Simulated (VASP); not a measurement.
# HBr (Cmc2_1) in VASP: notebook

HBr is run at these levels: PBEsol; tasks: single point.

All numbers are computed with VASP 6.6.1; they aren't measurements. Logs are shortened: lines on timing, memory, paths and dates and some standing lists are left out, and cuts for length are marked.

## Step 1: The cell of the first run

It takes space group Cmc2_1 (No. 36, orthorhombic). The conventional cell has a = 6.120 Å, b = 5.440 Å, c = 5.895 Å, α = 90.00°, β = 90.00°, γ = 90.00°. H (site symmetry m) has 1 Br at 1.42 Å within 1.9 Å. Br (site symmetry m) has 1 H at 1.42 Å within 1.9 Å.

## Step 2: Single point, PBEsol (strain +0.000 along x and y, +0.050 along z)

Contents of INCAR:

```
ALGO = Normal ; EDIFF = 1E-6
ENCUT = 500 ; GGA = PS
GGA_COMPAT = False ; ISIF = 2
ISMEAR = 0 ; LASPH = True
LCHARG = False ; LREAL = False
LWAVE = False ; NBANDS = 16
NELM = 120 ; PREC = Accurate
SIGMA = 0.05
```

Contents of KPOINTS:

```
k-points
0
Gamma
  6 6 4
```

Contents of POSCAR:

```
HBr
1.0
    3.0600000000     -2.7200000000      0.0000000000
    3.0600000000      2.7200000000      0.0000000000
    0.0000000000      0.0000000000      5.8947000000
H Br
2 2
Direct
    0.9250000000      0.0750000000      0.8210000000
    0.0750000000      0.9250000000      0.3210000000
    0.7500000000      0.2500000000      0.0000000000
    0.2500000000      0.7500000000      0.5000000000
```

Potentials or basis: VASP PAW PBE potentials, release 64 (H, Br).

Launch:

```console
$ cat potpaw_PBE.64/H/POTCAR potpaw_PBE.64/Br/POTCAR > POTCAR
$ mpirun -np 1 vasp_std > vasp.out
```

OUTCAR:

```text
EDIFF = 1E-6
   ENCUT = 500
   GGA = PS
   ISIF = 2
   ISMEAR = 0
   LASPH = True
   LREAL = False
   NELM = 120
   PREC = Accurate

 ion  position               nearest neighbor table
   1  0.925  0.075  0.821-   3 1.42
   2  0.075  0.925  0.321-   4 1.42
   3  0.750  0.250  0.000-   1 1.42
   4  0.250  0.750  0.500-   2 1.42

  LATTYP: Found a base centered orthorhombic cell.
 ALAT       =     5.4400000000
 B/A-ratio  =     1.1250000000
 C/A-ratio  =     1.0835845588

  Lattice vectors:

 A1 = (  -3.0600000000,  -2.7200000000,   0.0000000000)
 A2 = (   3.0600000000,  -2.7200000000,   0.0000000000)
 A3 = (   0.0000000000,   0.0000000000,   5.8947000000)

Analysis of symmetry for initial positions (statically):
=====================================================================
 Subroutine PRICEL returns:
 Original cell was already a primitive cell.

 Routine SETGRP: Setting up the symmetry group for a
 base centered orthorhombic supercell.

 Subroutine GETGRP returns: Found  4 space group operations
 (whereof  2 operations were pure point group operations)
 out of a pool of  8 trial point group operations.

The static configuration has the point symmetry C_1h.
 The point group associated with its full space group is C_2v.

Analysis of symmetry for dynamics (positions and initial velocities):
=====================================================================
 Subroutine PRICEL returns:
 Original cell was already a primitive cell.

 Routine SETGRP: Setting up the symmetry group for a
 base centered orthorhombic supercell.

 Subroutine GETGRP returns: Found  4 space group operations
 (whereof  2 operations were pure point group operations)
 out of a pool of  8 trial point group operations.

The dynamic configuration has the point symmetry C_1h.
 The point group associated with its full space group is C_2v.

 Subroutine INISYM returns: Found  4 space group operations
 (whereof  2 operations are pure point group operations),
 and found     1 'primitive' translations

----------------------------------------------------------------------------------------

                                     Primitive cell

  volume of cell :      98.1255

  direct lattice vectors                    reciprocal lattice vectors
[... 91 lines left out ...]
   EDIFF  = 0.1E-05   stopping-criterion for ELM
   LREAL  =      F    real-space projection
   EDIFFG = 0.1E-04   stopping-criterion for IOM
   NSW    =      0    number of steps for IOM
   IBRION =     -1    ionic relax: 0-MD 1-quasi-New 2-CG
   NFREE  =      0    steps in history (QN), initial steepest desc. (CG)
   ISIF   =      2    stress and relaxation
   ISYM   =      2    0-nonsym 1-usesym 2-fastsym
   POTIM  = 0.5000    time-step for ionic-motion
   TEBEG  =    0.0;   TEEND  =   0.0 temperature during run
   PSTRESS=    0.0 pullay stress
   NELECT =      16.0000    total number of electrons
   NUPDOWN=      -1.0000    fix difference up-down
   EMIN   =  10.00;   EMAX   =-10.00  energy-range for DOS
   EFERMI =   0.00;   METHOD = LEGACY
   ISMEAR =     0;   SIGMA  =   0.05  broadening in eV -4-tet -1-fermi 0-gaus
   EFERMI_NEDOS =   21; number of points for ismear=-14 and -15
   IALGO  =     38    algorithm
   IMIX   =      4    mixing-type and parameters
     AMIX     =   0.40;   BMIX     =  1.00
     AMIX_MAG =   1.60;   BMIX_MAG =  1.00
  volume/ion in A,a.u.               =      24.53       165.55
  Fermi-wavevector in a.u.,A,eV,Ry     =   0.894377  1.690128 10.883449  0.799911
  Thomas-Fermi vector in A             =   2.016575
   LORBIT       =      0    0 simple, 1 ext, 2 COOP (PROOUT), +10 PAW based schemes
   GGA     = PS    functional components
   LHFCALC =     F    Hartree Fock is set to
   AEXX    =    0.0000 exact exchange contribution
   IVDW    =     0    specifies the selected vdW correction
   LEPSILON=     F    determine dielectric tensor
   LRPA    =     F    only Hartree local field effects (RPA)
 non-spin polarized calculation
 Gauss-broadening in eV      SIGMA  =   0.05
  energy-cutoff  :      500.00
  volume of cell :       98.13
 maximum number of plane-waves:      2514
 NGX is ok and might be reduce to    30
   NGX = 15   NGY = 15   NGZ = 21

 number of electron      16.0000001 magnetization

 Free energy of the ion-electron system (eV)
  ---------------------------------------------------
  ext. energy  EPLUGINS =         0.00000000
  ---------------------------------------------------
  free energy    TOTEN  =       -11.16509976 eV

  energy without entropy =      -11.16509976  energy(sigma->0) =      -11.16509976

 E-fermi :  -2.0855     XC(G=0):  -7.0794

 val. band max:       -2.2908593964   @ k =   0.0000   0.0000   0.0000
 cond. band min:       2.1295781175   @ k =   0.0000   0.0000   0.0000
 fundamental gap:      4.4204375139
 Fermi energy:        -2.0855204987

 k-point     1 :       0.0000    0.0000    0.0000
  band No.  band energies     occupation
      1     -16.4285      2.00000
      2     -15.9820      2.00000
      3      -7.0586      2.00000
      4      -6.2102      2.00000
      5      -2.9177      2.00000
      6      -2.7399      2.00000
[... 433 lines left out ...]
      3      -6.7771      2.00000
      4      -6.6172      2.00000
      5      -3.8375      2.00000
      6      -3.3553      2.00000
[... 8 lines left out ...]
     15       9.6251      0.00000
     16       9.8762      0.00000

 [... further k-points ...]

------------------------ aborting loop because EDIFF is reached ----------------------------------------

  FORCE on cell =-STRESS in cart. coord.  units (eV):
  Direction    XX          YY          ZZ          XY          YZ          ZX
  --------------------------------------------------------------------------------------
  -------------------------------------------------------------------------------------
  Total        0.0560079      0.6713398      0.6272565      0.0000000      0.0000000      0.0000000
  in kB        0.9144875     10.9615236     10.2417386      0.0000000      0.0000000      0.0000000
  external PRESSURE =       7.3725832 kB  Pullay stress =       0.0000000 kB

 VOLUME and BASIS-vectors are now :
 -----------------------------------------------------------------------------
  energy-cutoff  :      500.00
  volume of cell :       98.13
      direct lattice vectors                 reciprocal lattice vectors
     3.060000000 -2.720000000  0.000000000     0.163398693 -0.183823529  0.000000000
     3.060000000  2.720000000  0.000000000     0.163398693  0.183823529  0.000000000
     0.000000000  0.000000000  5.894700000     0.000000000  0.000000000  0.169643917

 POSITION                                       TOTAL-FORCE (eV/Angst)
 -----------------------------------------------------------------------------------
      3.06000     -2.31200      4.83955         0.000000     -0.549774     -0.580989
      3.06000      2.31200      1.89220         0.000000      0.549774     -0.580989
      3.06000     -1.36000      0.00000         0.000000      0.436408      0.580989
      3.06000      1.36000      2.94735         0.000000     -0.436408      0.580989
 -----------------------------------------------------------------------------------
    total drift:                               -0.000000      0.000000      0.000224

  FREE ENERGIE OF THE ION-ELECTRON SYSTEM (eV)
  ---------------------------------------------------
  free  energy   TOTEN  =       -11.1650997621 eV

  energy  without entropy=      -11.1650997621  energy(sigma->0) =      -11.16509976
```

stdout:

```text
POSCAR found type information on POSCAR H Br
 POSCAR found :  2 types and       4 ions
 scaLAPACK will be used
 -----------------------------------------------------------------------------
|                                                                             |
|                                                                             |
|     You enforced a specific xc type in the INCAR file but a different       |
|     I HOPE YOU KNOW WHAT YOU ARE DOING!                                     |
|                                                                             |
 -----------------------------------------------------------------------------

 LDA part: xc-table for (Slater+PW92), standard interpolation
 POSCAR, INCAR and KPOINTS ok, starting setup
 FFT: planning ... GRIDC
 FFT: planning ... GRID_SOFT
 FFT: planning ... GRID
 WAVECAR not read
 entering main loop
```

Run time: 64 s. Hardware: 1 thread of Intel Xeon 8481C, shared host; peak memory 0.22 GiB.

What came out:

| Item | Value |
| --- | --- |
| Free energy | -11.1651 eV |
| Pressure | 0.7 GPa |
| Largest force | 0.800 eV/Å |
| Band gap on the k mesh | 4.42 eV |

Forces in eV/Å, atoms in the order of the input:
```
H    0.000 -0.550 -0.581
H    0.000  0.550 -0.581
Br   0.000  0.436  0.581
Br   0.000 -0.436  0.581
```

Levels at points of the mesh, in eV from the valence-band top:
```tsv
k point	band 6	band 7	band 8	band 9	band 10	band 11
(0.00, 0.00, 0.00)	-0.45	-0.43	0.00	4.42	6.17	6.89
(0.50, 0.00, 0.00)	-1.27	-0.43	-0.36	6.50	6.52	8.45
(0.50, 0.50, 0.00)	-1.03	-0.81	-0.71	5.21	5.27	6.81
(0.00, 0.00, 0.50)	-0.81	-0.22	-0.22	6.44	6.44	7.67
(0.50, 0.00, 0.50)	-1.11	-0.29	-0.29	5.54	5.54	8.54
(0.50, 0.50, 0.50)	-1.30	-1.09	-1.09	6.22	6.22	8.26
```

Caveat: the cell differs from its parent crystal (strain +0.000 along x and y, +0.050 along z); this functional lacks dispersion, which holds the molecules together, so the pressure and a relaxed volume are unreliable; the PAW data sets were made with another functional, which shifts forces and pressure a little.

(Continued in part 2 of 2.)
